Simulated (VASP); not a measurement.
Wanted: the native input for a VASP 6.6.1 run.

```yaml
Task: single point
Functional: PBEsol
Potentials_or_basis: VASP PAW PBE potentials, release 64 (Hg)
Cutoff: 400 eV
k_mesh: 9 × 9 × 10
Occupations: gaussian, width 0.1 eV
Spin: no spin polarisation
Dipole_correction: no
Further_INCAR_settings: ALGO = Normal; EDIFF = 1e-06; NBANDS = 19
```

The structure of Hg lies in POSCAR:

```
Hg
1.0
    4.7710000000      0.0000000000      0.0000000000
   -2.3855000000      4.1318072015      0.0000000000
    0.0000000000      0.0000000000      3.5360000000
Hg
2
Direct
    0.3333333333      0.6666666667      0.5000000000
    0.6666666667      0.3333333333      0.5000000000
```

These files were run (other wordings do the same):

INCAR

```
SYSTEM = Hg
PREC     = Accurate       ! precision mode
ENCUT    = 400            ! plane-wave cutoff, eV
EDIFF    = 1E-6           ! SCF threshold, eV
ISMEAR   = 0              ! smearing method
SIGMA    = 0.1            ! smearing width, eV
LREAL    = .FALSE.        ! projectors in reciprocal space
LASPH    = .TRUE.         ! aspherical terms in the spheres
NELM     = 120            ! most SCF steps
ALGO     = Normal         ! electronic algorithm
ISIF     = 2              ! what is computed and relaxed
LWAVE    = .FALSE.        ! write WAVECAR
LCHARG   = .FALSE.        ! write CHGCAR
GGA      = PS             ! functional
NBANDS   = 19             ! bands
GGA_COMPAT= .FALSE.
```

KPOINTS

```
regular mesh
0
G
  9 9 10
  0 0 0
```

Potentials or basis: VASP PAW PBE potentials, release 64 (Hg).

Run with:

```sh
$ cat potpaw_PBE.64/Hg/POTCAR > POTCAR
$ mpirun -np 1 vasp_std > vasp.out
```

Results of the run:

```
Pressure               : 1.0 GPa
Band gap on the k mesh : zero (bands 12 and 13 overlap by 3.10 eV)
```

Caveat: the PAW data sets were made with another functional, which shifts forces and pressure a little; spin-orbit coupling is left out, which moves the levels of the heavy elements.

It took 25 s on 1 thread of Intel Xeon 8481C (shared host), peak memory 0.19 GiB.
